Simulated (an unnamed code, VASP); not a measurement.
Two plane-wave programs on NaCl

```
Na Cl
1.0
     3.94141    0.00000    0.00000
     0.00000    3.94141    0.00000
     0.00000    0.00000    5.84540
Na Cl
2 2
Direct
  0.00000 0.00000 0.00000
  0.50000 0.50000 0.50000
  0.50000 0.50000 0.00000
  0.00000 0.00000 0.50000
```

Alike in both runs: task single point; functional PBE; k mesh 4 × 4 × 4; occupations gaussian, width 0.1 eV; no spin polarisation.

```csv
,VASP,unnamed code
version,VASP 6.6.1,unnamed code
potentials or method,"VASP PAW PBE potentials, release 64 (Na_pv, Cl)","scalar-relativistic, plane waves, PAW"
plane-wave cutoff (eV),500,420
valence electrons in the cell,28,32
```

VASP gave:

```
gap on the k mesh at the Fermi level (eV)                     : 5.04
least direct gap on the mesh (eV)                             : 5.04
pressure (GPa)                                                : 0.5
traceless stress, the component that is largest in VASP (GPa) : -1.17
```

Estimate the unnamed code's values.

gap on the k mesh at the Fermi level (eV): 5.04; least direct gap on the mesh (eV): 5.04; pressure (GPa): 0.6; traceless stress, the component that is largest in VASP (GPa): -1.16.

VASP's potentials hold 28 valence electrons a cell and the unnamed code's 32, so a difference there can come from the potentials and not from the codes.

Run times:

|  | VASP | unnamed code |
| --- | --- | --- |
| wall time | not given | 1.9 s |
| run on | 1 core | 4 threads |
| processor | Intel Xeon 8259CL | Intel Xeon at 2.5 GHz (Skylake/Cascade Lake) |
| launch command | `mpirun -np 1 vasp_std > vasp.out` | `dft run input.yaml --threads 4 --pin off --max-ram 10240MiB --backend cpu --events-out ev --progress --plain --runs-dir out` |

Each time is that of a single run on a shared host, so it is rough. A time includes anything else that the run computed. The unnamed code was a development build.
